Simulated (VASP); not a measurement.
# Te2Pt in VASP: single point with PBE+D3(BJ)

Aim: the single point of Te2Pt with PBE+D3(BJ).

Program: VASP 6.6.1. These are calculated values, not measurements. Logs are shortened: lines on timing, memory, paths and dates and some standing lists are left out, and cuts for length are marked.

## Step 1: The cell of the first run

The cell holds a slab with vacuum, 6 atoms: a = 3.973 Å, b = 3.973 Å, c = 23.133 Å, α = 90.00°, β = 90.00°, γ = 120.00°.

## Step 2: Single point, PBE+D3(BJ) (layers slid over each other, then relaxed in part)

The input, INCAR:

```
ALGO = Normal
DIPOL = 0.5 0.5 0.397
EDIFF = 1E-6
ENCUT = 400
GGA = PE
GGA_COMPAT = F
IDIPOL = 3
ISIF = 2
ISMEAR = 0
IVDW = 12
LASPH = T
LCHARG = F
LDIPOL = T
LREAL = F
LWAVE = F
NBANDS = 31
NELM = 120
NELMDL = -8
PREC = Accurate
SIGMA = 0.05
```

The input, KPOINTS:

```
k-points
0
Gamma
  9 9 1
```

The input, POSCAR:

```
Te2Pt
1.0
    3.9734935450      0.0000000000      0.0000000000
   -1.9867467725      3.4411463517      0.0000000000
    0.0000000000      0.0000000000     23.1334675752
Te Pt
4 2
Direct
    0.6666666667      0.3333333333      0.1945233669
    0.3333333333      0.6666666667      0.3161639836
    0.3333333333      0.8333333333      0.4785168056
    0.6666666667      0.5000000000      0.6001567540
    0.0000000000      0.0000000000      0.2555085250
    1.0000000000      1.1666666667      0.5391696156
```

Potentials or basis: VASP PAW PBE potentials, release 64 (Te, Pt).

Launch:

```console
cat potpaw_PBE.64/Te/POTCAR potpaw_PBE.64/Pt/POTCAR > POTCAR
mpirun -np 1 vasp_std > vasp.out
```

OUTCAR:

```text
EDIFF = 1E-6
   ENCUT = 400
   GGA = PE
   ISIF = 2
   ISMEAR = 0
   IVDW = 12
   LASPH = T
   LREAL = F
   NELM = 120
   NELMDL = -8
   PREC = Accurate
 IVDW          = 12

 ion  position               nearest neighbor table
   1  0.667  0.333  0.195-   5 2.69   5 2.69   5 2.69   2 3.63   2 3.63   2 3.63
   2  0.333  0.667  0.316-   5 2.69   5 2.69   5 2.69   1 3.63   1 3.63   1 3.63
   3  0.333  0.833  0.479-   6 2.69   6 2.69   6 2.69   4 3.63   4 3.63   4 3.63
   4  0.667  0.500  0.600-   6 2.69   6 2.69   6 2.69   3 3.63   3 3.63   3 3.63
   5  0.000  0.000  0.256-   2 2.69   2 2.69   2 2.69   1 2.69   1 2.69   1 2.69
   6  0.000  0.167  0.539-   3 2.69   3 2.69   3 2.69   4 2.69   4 2.69   4 2.69

  LATTYP: Found a hexagonal cell.
 ALAT       =     3.9734935450
 C/A-ratio  =     5.8219466858

  Lattice vectors:

 A1 = (   3.9734935450,   0.0000000000,   0.0000000000)
 A2 = (  -1.9867467725,   3.4411463517,   0.0000000000)
 A3 = (   0.0000000000,   0.0000000000,  23.1334675752)

Analysis of symmetry for initial positions (statically):
=====================================================================
 Subroutine PRICEL returns:
 Original cell was already a primitive cell.

 Routine SETGRP: Setting up the symmetry group for a
 hexagonal supercell.

 Subroutine GETGRP returns: Found  2 space group operations
 (whereof  1 operations were pure point group operations)
 out of a pool of 24 trial point group operations.

The static configuration has the point symmetry C_1 .
 The point group associated with its full space group is C_2 .

Analysis of symmetry for dynamics (positions and initial velocities):
=====================================================================
 Subroutine PRICEL returns:
 Original cell was already a primitive cell.

 Routine SETGRP: Setting up the symmetry group for a
 hexagonal supercell.

 Subroutine GETGRP returns: Found  2 space group operations
 (whereof  1 operations were pure point group operations)
 out of a pool of 24 trial point group operations.

The dynamic configuration has the point symmetry C_1 .
 The point group associated with its full space group is C_2 .

 Subroutine INISYM returns: Found  2 space group operations
 (whereof  1 operations are pure point group operations),
 and found     1 'primitive' translations

----------------------------------------------------------------------------------------

                                     Primitive cell

  volume of cell :     316.3125

  direct lattice vectors                    reciprocal lattice vectors
     3.973493545  0.000000000  0.000000000     0.251667705  0.145300417  0.000000000
    -1.986746773  3.441146352  0.000000000     0.000000000  0.290600834  0.000000000
     0.000000000  0.000000000 23.133467575     0.000000000  0.000000000  0.043227415

  length of vectors
     3.973493545  3.973493545 23.133467575     0.290600834  0.290600834  0.043227415

  position of ions in fractional coordinates (direct lattice)
     0.666666667  0.333333333  0.194523367
     0.333333333  0.666666667  0.316163984
     0.333333333  0.833333333  0.478516806
     0.666666667  0.500000000  0.600156754
     0.000000000  0.000000000  0.255508525
     1.000000000  0.166666667  0.539169616

  ion indices of the primitive-cell ions
   primitive index   ion index
                 1           1
                 2           2
                 3           3
                 4           4
                 5           5
                 6           6

----------------------------------------------------------------------------------------

 KPOINTS: k-points

Automatic generation of k-mesh.
 Grid dimensions read from file:
 generate k-points for:    9    9    1

 Generating k-lattice:

  Cartesian coordinates                     Fractional coordinates (reciprocal lattice)
     0.027963078  0.016144491  0.000000000     0.111111111 -0.000000000  0.000000000
     0.000000000  0.032288982  0.000000000     0.000000000  0.111111111  0.000000000
     0.000000000  0.000000000  0.043227415     0.000000000  0.000000000  1.000000000

  Length of vectors
     0.032288982  0.032288982  0.043227415

  Shift w.r.t. Gamma in fractional coordinates (k-lattice)
     0.000000000  0.000000000  0.000000000

 Subroutine IBZKPT returns following result:
 ===========================================

 Found     25 irreducible k-points:

 Following reciprocal coordinates:
            Coordinates               Weight
  0.000000  0.000000  0.000000      1.000000
  0.111111 -0.000000  0.000000      2.000000
  0.000000  0.111111  0.000000      4.000000
  0.222222 -0.000000  0.000000      2.000000
  0.000000  0.222222  0.000000      4.000000
  0.333333 -0.000000  0.000000      2.000000
[... 16 lines left out ...]
 -0.222222 -0.444444  0.000000      4.000000
  0.444444  0.333333  0.000000      4.000000
   k-points           NKPTS =     25   k-points in BZ     NKDIM =     25   number of bands    NBANDS=     31
   number of dos      NEDOS =    301   number of ions     NIONS =      6
   total plane-waves  NPLWV = 125440
   dimension x,y,z NGX =    28 NGY =   28 NGZ =  160
   dimension x,y,z NGXF=    56 NGYF=   56 NGZF=  320
   ions per type =               4   2
   NGX,Y,Z   is equivalent  to a cutoff of  11.71, 11.71, 11.50 a.u.
   NGXF,Y,Z  is equivalent  to a cutoff of  23.43, 23.43, 23.00 a.u.
 SYSTEM =  unknown system
   PREC   = accura    normal or accurate (medium, high low for compatibility)
   ISTART =      0    job   : 0-new  1-cont  2-samecut
   ICHARG =      2    charge: 1-file 2-atom 10-const
   ISPIN  =      1    spin polarized calculation?
   LNONCOLLINEAR =      F non collinear calculations
   LSORBIT =      F    spin-orbit coupling
   LASPH  =      T    aspherical Exc in radial PAW
   ENCUT  =  400.0 eV  29.40 Ry    5.42 a.u.   6.48  6.48 37.72*2*pi/ulx,y,z
   NELM   =    120;   NELMIN=  2; NELMDL= -8     # of ELM steps
   EDIFF  = 0.1E-05   stopping-criterion for ELM
   LREAL  =      F    real-space projection
   EDIFFG = 0.1E-04   stopping-criterion for IOM
   NSW    =      0    number of steps for IOM
   IBRION =     -1    ionic relax: 0-MD 1-quasi-New 2-CG
   NFREE  =      0    steps in history (QN), initial steepest desc. (CG)
   ISIF   =      2    stress and relaxation
   ISYM   =      2    0-nonsym 1-usesym 2-fastsym
   POTIM  = 0.5000    time-step for ionic-motion
   TEBEG  =    0.0;   TEEND  =   0.0 temperature during run
   PSTRESS=    0.0 pullay stress
   NELECT =      44.0000    total number of electrons
   NUPDOWN=      -1.0000    fix difference up-down
   EMIN   =  10.00;   EMAX   =-10.00  energy-range for DOS
   EFERMI =   0.00;   METHOD = LEGACY
   ISMEAR =     0;   SIGMA  =   0.05  broadening in eV -4-tet -1-fermi 0-gaus
   EFERMI_NEDOS =   21; number of points for ismear=-14 and -15
   IALGO  =     38    algorithm
   IMIX   =      4    mixing-type and parameters
     AMIX     =   0.40;   BMIX     =  1.00
     AMIX_MAG =   1.60;   BMIX_MAG =  1.00
  volume/ion in A,a.u.               =      52.72       355.76
  Fermi-wavevector in a.u.,A,eV,Ry     =   0.848243  1.602947  9.789611  0.719516
  Thomas-Fermi vector in A             =   1.963876
   LORBIT       =      0    0 simple, 1 ext, 2 COOP (PROOUT), +10 PAW based schemes
   GGA     = PE    functional components
   LHFCALC =     F    Hartree Fock is set to
   AEXX    =    0.0000 exact exchange contribution
   IVDW    =    12    specifies the selected vdW correction
   LEPSILON=     F    determine dielectric tensor
   LRPA    =     F    only Hartree local field effects (RPA)
 non-spin polarized calculation
 Gauss-broadening in eV      SIGMA  =   0.05
  energy-cutoff  :      400.00
  volume of cell :      316.31
 maximum number of plane-waves:      5795
 NGX is ok and might be reduce to    28
   NGX = 13   NGY = 13   NGZ = 75

 number of electron      44.0000000 magnetization

 dipolmoment           0.000000      0.000000     -0.000764 electrons x Angstroem

 Free energy of the ion-electron system (eV)
  ---------------------------------------------------
  ext. energy  EPLUGINS =         0.00000000
  ---------------------------------------------------
  free energy    TOTEN  =       -26.90492620 eV

  energy without entropy =      -26.90492550  energy(sigma->0) =      -26.90492585

 E-fermi :   1.6809     XC(G=0):  -5.6867

 val. band max:        1.5360990793   @ k =   0.1111   0.1111   0.0000
 cond. band min:       1.8274733038   @ k =   0.2222   0.2222   0.0000
 fundamental gap:      0.2913742244
 Fermi energy:         1.6809419363

 k-point     1 :       0.0000    0.0000    0.0000
  band No.  band energies     occupation
      1     -11.6700      2.00000
      2     -11.6042      2.00000
      3      -9.7607      2.00000
      4      -9.6022      2.00000
      5      -4.1281      2.00000
      6      -3.8146      2.00000
[... 23 lines left out ...]
     30       5.9207      0.00000
     31       6.1105      0.00000

 k-point     2 :       0.1111   -0.0000    0.0000
  band No.  band energies     occupation
      1     -11.5353      2.00000
      2     -11.4682      2.00000
      3      -9.7472      2.00000
      4      -9.5962      2.00000
      5      -4.0331      2.00000
      6      -3.8457      2.00000
[... 23 lines left out ...]
     30       6.3421      0.00000
     31       6.4625      0.00000

 k-point     3 :       0.0000    0.1111    0.0000
  band No.  band energies     occupation
      1     -11.5352      2.00000
      2     -11.4683      2.00000
      3      -9.7469      2.00000
      4      -9.5965      2.00000
      5      -4.0333      2.00000
      6      -3.8464      2.00000
[... 703 lines left out ...]
     30       7.5142      0.00000
     31       7.7063      0.00000

 k-point    24 :       0.4444    0.3333    0.0000
  band No.  band energies     occupation
      1      -9.9489      2.00000
      2      -9.8476      2.00000
      3      -9.7230      2.00000
      4      -9.6568      2.00000
      5      -4.5467      2.00000
      6      -4.4917      2.00000
[... 23 lines left out ...]
     30       7.5793      0.00000
     31       7.6889      0.00000

 [... further k-points ...]

------------------------ aborting loop because EDIFF is reached ----------------------------------------

 vacuum level on the upper side and lower side of the slab       (xc-potential included)        -0.156        -0.146

 Edisp (eV)   -2.38392

 E8    (eV) :    -1.1265

  FORCE on cell =-STRESS in cart. coord.  units (eV):
  Direction    XX          YY          ZZ          XY          YZ          ZX
  --------------------------------------------------------------------------------------
  -------------------------------------------------------------------------------------
  Total      -0.12133    -0.08444    -0.18493    -0.03195     0.29626    -0.17105
  in kB      -0.61457    -0.42772    -0.93673    -0.16182     1.50060    -0.86637
  external pressure =       -0.66 kB  Pullay stress =        0.00 kB

 VOLUME and BASIS-vectors are now :
 -----------------------------------------------------------------------------
  energy-cutoff  :      400.00
  volume of cell :      316.31
      direct lattice vectors                 reciprocal lattice vectors
     3.973493545  0.000000000  0.000000000     0.251667705  0.145300417  0.000000000
    -1.986746773  3.441146352  0.000000000     0.000000000  0.290600834  0.000000000
     0.000000000  0.000000000 23.133467575     0.000000000  0.000000000  0.043227415

 POSITION                                       TOTAL-FORCE (eV/Angst)
 -----------------------------------------------------------------------------------
      1.98675      1.14705      4.50000         0.009514     -0.023985      0.019067
     -0.00000      2.29410      7.31397         0.034321     -0.058647     -0.016989
     -0.33112      2.86762     11.06975        -0.033629      0.059046      0.016989
      1.65562      1.72057     13.88371        -0.016015      0.020232     -0.019067
      0.00000      0.00000      5.91080        -0.008800      0.021949     -0.000238
     -0.33112      0.57352     12.47286         0.014609     -0.018596      0.000238
 -----------------------------------------------------------------------------------
    total drift:                               -0.000004      0.000070     -0.067288

  FREE ENERGIE OF THE ION-ELECTRON SYSTEM (eV)
  ---------------------------------------------------
  free  energy   TOTEN  =       -29.2888509527 eV

  energy  without entropy=      -29.2888502558  energy(sigma->0) =      -29.28885060

 vacuum level on the upper side and lower side of the slab         5.897         5.908
```

It took 10 min on 1 thread of Oxide Virtual Turin-like, shared host; peak memory 0.39 GiB.

Results:

```yaml
Free_energy: -29.2889 eV
Largest_force: 0.070 eV/Å
Band_gap_on_the_k_mesh: 0.29 eV (least direct gap 0.59 eV)
Dispersion_energy_per_atom: -0.397 eV
```

Forces in eV/Å, atoms in the order of the input:
```
Te   0.010 -0.024  0.019
Te   0.034 -0.059 -0.017
Te  -0.034  0.059  0.017
Te  -0.016  0.020 -0.019
Pt  -0.009  0.022  0.000
Pt   0.015 -0.019  0.000
```

Caveat: the cell differs from its parent crystal (layers slid over each other, then relaxed in part); spin-orbit coupling is left out, which moves the levels of the heavy elements.
